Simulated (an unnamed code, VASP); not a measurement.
## Two plane-wave programs on Ti3Sn

```
Ti Sn
1.0
     4.15693    0.00000    0.00000
     0.00000    4.15693    0.00000
     0.00000    0.00000    4.15693
Ti Sn
3 1
Direct
  0.49562 0.50114 0.01230
  0.49690 0.98950 0.51477
  0.00300 0.50416 0.51314
  0.99583 0.99442 0.01658
```

Alike in both runs: task single point; functional LDA; k mesh 4 × 4 × 4; occupations fermi-dirac, width 0.05 eV; no spin polarisation.

```csv
,VASP,unnamed code
version,VASP 6.6.1,unnamed code
potentials or method,"VASP PAW LDA potentials, release 64 (Ti_sv, Sn_d)","plane waves, PAW"
plane-wave cutoff (eV),520,420
valence electrons in the cell,50,50
```

|  | VASP | unnamed code | unnamed code less VASP |
| --- | --- | --- | --- |
| rms of the force components (eV/Å) | 0.119 | 0.119 | -0.0007 |

LDA's correlation is that of Perdew and Zunger in VASP and of Perdew and Wang (1992) in the unnamed code. Atom by atom the forces differ by 0.001 eV/Å (rms over components).

The k mesh is coarse, so the values compare programs but aren't converged.
